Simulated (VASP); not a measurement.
# Bi (Fm-3m) in VASP: single point with LDA

Aim: the single point of Bi with LDA.

Program: VASP 6.6.1. These are calculated values, not measurements. Logs are shortened: lines on timing, memory, paths and dates and some standing lists are left out, and cuts for length are marked.

## Step 1: The cell of the first run

Symmetry: Fm-3m, No. 225, cubic system. The conventional cell has a = 4.907 Å, b = 4.907 Å, c = 4.907 Å, α = 90.00°, β = 90.00°, γ = 90.00°. Within 4.6 Å of Bi (site symmetry m-3m) lie 12 Bi at 3.47 Å.

This isn't the form of Bi at room conditions, which is rhombohedral.

## Step 2: Single point, LDA, non-collinear spin, zero start, spin-orbit coupling

Contents of INCAR:

```
SYSTEM = Bi
PREC = Accurate ; ENCUT = 500
EDIFF = 1E-6 ; ISMEAR = -1
SIGMA = 0.1 ; LREAL = .False.
LASPH = .True. ; NELM = 200
ALGO = Normal ; ISIF = 2
LWAVE = .False. ; LCHARG = .False.
LNONCOLLINEAR = .True. ; MAGMOM = 0 0 0
LORBIT = 11 ; LSORBIT = .True.
GGA_COMPAT = .False. ; LORBMOM = .True.
NBANDS = 26
```

Contents of KPOINTS:

```
Automatic mesh
0
Gamma
  11 11 11
  0 0 0
```

Contents of POSCAR:

```
Bi
1.0
    0.0000000000      2.4533829460      2.4533829460
    2.4533829460      0.0000000000      2.4533829460
    2.4533829460      2.4533829460      0.0000000000
Bi
1
Direct
    0.0000000000      0.0000000000      0.0000000000
```

Potentials or basis: VASP PAW LDA potentials, release 64 (Bi_d).

On the command line:

```
$ cat potpaw_LDA.64/Bi_d/POTCAR > POTCAR
$ mpirun -np 1 vasp_ncl > vasp.out
```

OUTCAR:

```text
SYSTEM = Bi
   PREC = Accurate
   ENCUT = 500
   EDIFF = 1E-6
   ISMEAR = -1
   LREAL = .False.
   LASPH = .True.
   NELM = 200
   ISIF = 2
   LNONCOLLINEAR = .True.
   LORBIT = 11
   LSORBIT = .True.

 ion  position               nearest neighbor table
   1  0.000  0.000  0.000-

  LATTYP: Found a face centered cubic cell.
 ALAT       =     4.9067658920

  Lattice vectors:

 A1 = (   0.0000000000,   2.4533829460,   2.4533829460)
 A2 = (   2.4533829460,   0.0000000000,   2.4533829460)
 A3 = (   2.4533829460,   2.4533829460,   0.0000000000)

Analysis of symmetry for initial positions (statically):
=====================================================================
 Subroutine PRICEL returns:
 Original cell was already a primitive cell.

 Routine SETGRP: Setting up the symmetry group for a
 face centered cubic supercell.

 Subroutine GETGRP returns: Found 48 space group operations
 (whereof 48 operations were pure point group operations)
 out of a pool of 48 trial point group operations.

The static configuration has the point symmetry O_h .

Analysis of symmetry for dynamics (positions and initial velocities):
=====================================================================
 Subroutine PRICEL returns:
 Original cell was already a primitive cell.

 Routine SETGRP: Setting up the symmetry group for a
 face centered cubic supercell.

 Subroutine GETGRP returns: Found 48 space group operations
 (whereof 48 operations were pure point group operations)
 out of a pool of 48 trial point group operations.

The dynamic configuration has the point symmetry O_h .

Analysis of structural, dynamic, and magnetic symmetry:
=====================================================================
 Subroutine PRICEL returns:
 Original cell was already a primitive cell.

 Routine SETGRP: Setting up the symmetry group for a
 face centered cubic supercell.

 Subroutine GETGRP returns: Found 48 space group operations
 (whereof 48 operations were pure point group operations)
 out of a pool of 48 trial point group operations.

The overall configuration has the point symmetry O_h .

 Subroutine INISYM returns: Found 48 space group operations
 (whereof 48 operations are pure point group operations),
 and found     1 'primitive' translations

[... 146 lines left out ...]
 cond. band min:       8.3479013351   @ k =   0.2727   0.1818   0.0909
 fundamental gap:      0.0242205515
 Fermi energy:         8.3253638729

 k-point     1 :       0.0000    0.0000    0.0000
  band No.  band energies     occupation
      1     -16.1981      1.00000
      2     -16.1981      1.00000
      3     -16.1981      1.00000
      4     -16.1981      1.00000
      5     -13.2758      1.00000
      6     -13.2758      1.00000
[... 685 lines left out ...]
     25      19.9695      0.00000
     26      19.9744      0.00000

 [... further k-points ...]

------------------------ aborting loop because EDIFF is reached ----------------------------------------

  FORCE on cell =-STRESS in cart. coord.  units (eV):
  Direction    XX          YY          ZZ          XY          YZ          ZX
  --------------------------------------------------------------------------------------
  -------------------------------------------------------------------------------------
  Total        0.2458526      0.2458526      0.2458526      0.0000000     -0.0000000     -0.0000000
  in kB       13.3370373     13.3370373     13.3370373      0.0000000     -0.0000000     -0.0000000
  external PRESSURE =      13.3370373 kB  Pullay stress =       0.0000000 kB

 VOLUME and BASIS-vectors are now :
 -----------------------------------------------------------------------------
  energy-cutoff  :      500.00
  volume of cell :       29.53
      direct lattice vectors                 reciprocal lattice vectors
     0.000000000  2.453382946  2.453382946    -0.203800226  0.203800226  0.203800226
     2.453382946  0.000000000  2.453382946     0.203800226 -0.203800226  0.203800226
     2.453382946  2.453382946  0.000000000     0.203800226  0.203800226 -0.203800226

 POSITION                                       TOTAL-FORCE (eV/Angst)
 -----------------------------------------------------------------------------------
      0.00000      0.00000      0.00000         0.000000      0.000000     -0.000000
 -----------------------------------------------------------------------------------
    total drift:                               -0.000000     -0.000000     -0.000000

  FREE ENERGIE OF THE ION-ELECTRON SYSTEM (eV)
  ---------------------------------------------------
  free  energy   TOTEN  =        -5.2723340777 eV

  energy  without entropy=       -5.2504152006  energy(sigma->0) =       -5.26137464

 orbital moment (x)

 # of ion     p       d       tot
 ----------------------------------------
  1         0.000   0.000   0.000
 ----------------------------------------
            0.000   0.000   0.000

 orbital moment (y)

 # of ion     p       d       tot
 ----------------------------------------
  1         0.000  -0.000  -0.000
 ----------------------------------------
            0.000  -0.000  -0.000

 orbital moment (z)

 # of ion     p       d       tot
 ----------------------------------------
  1         0.000   0.000   0.000
 ----------------------------------------
            0.000   0.000   0.000

 Spin-Orbit-Coupling matrix elements

 Ion:    1  E_soc:     -1.7997830
 l=   1
     0.0000000    -0.2322941    -0.2322941
    -0.2322941     0.0000000    -0.2322941
    -0.2322941    -0.2322941     0.0000000
 l=   2
     0.0000000    -0.0136906     0.0000000    -0.0136906    -0.0539791
    -0.0136906     0.0000000    -0.0404844    -0.0136906    -0.0134948
     0.0000000    -0.0404844     0.0000000    -0.0404844     0.0000000
    -0.0136906    -0.0136906    -0.0404844     0.0000000    -0.0134948
    -0.0539791    -0.0134948     0.0000000    -0.0134948     0.0000000
 l=   3
     0.0000000     0.0000000     0.0000000     0.0000000     0.0000000     0.0000000     0.0000000
     0.0000000     0.0000000     0.0000000     0.0000000     0.0000000     0.0000000     0.0000000
     0.0000000     0.0000000     0.0000000     0.0000000     0.0000000     0.0000000     0.0000000
     0.0000000     0.0000000     0.0000000     0.0000000     0.0000000     0.0000000     0.0000000
     0.0000000     0.0000000     0.0000000     0.0000000     0.0000000     0.0000000     0.0000000
     0.0000000     0.0000000     0.0000000     0.0000000     0.0000000     0.0000000     0.0000000
     0.0000000     0.0000000     0.0000000     0.0000000     0.0000000     0.0000000     0.0000000

 total charge

# of ion       s       p       d       tot
------------------------------------------
    1        1.553   1.303   9.924  12.780

 magnetization (x)

# of ion       s       p       d       tot
------------------------------------------
    1        0.000   0.000   0.000   0.000

 magnetization (y)

# of ion       s       p       d       tot
------------------------------------------
    1        0.000   0.000   0.000   0.000

 magnetization (z)

# of ion       s       p       d       tot
------------------------------------------
    1        0.000   0.000   0.000   0.000
```

stdout:

```text
POSCAR found type information on POSCAR Bi
 POSCAR found :  1 types and       1 ions
 scaLAPACK will be used
 LDA part: xc-table for (Slater(with rela. corr.)+CA(PZ))
 , standard interpolation
 POSCAR, INCAR and KPOINTS ok, starting setup
 FFT: planning ... GRIDC
 FFT: planning ... GRID_SOFT
 FFT: planning ... GRID
 WAVECAR not read
 entering main loop
```

Run time: 78 s. Hardware: 1 thread of Intel Xeon 8259CL, shared host; peak memory 0.23 GiB.

What came out:

* Free energy: -5.2723 eV
* Pressure: 1.3 GPa
* Net moment: 0.00 μB per cell
* Valence electrons inside the program's atomic spheres: Bi 12.78

Moments on the atoms (μB; x, y, z):
```
Bi  0.00 0.00 0.00
```
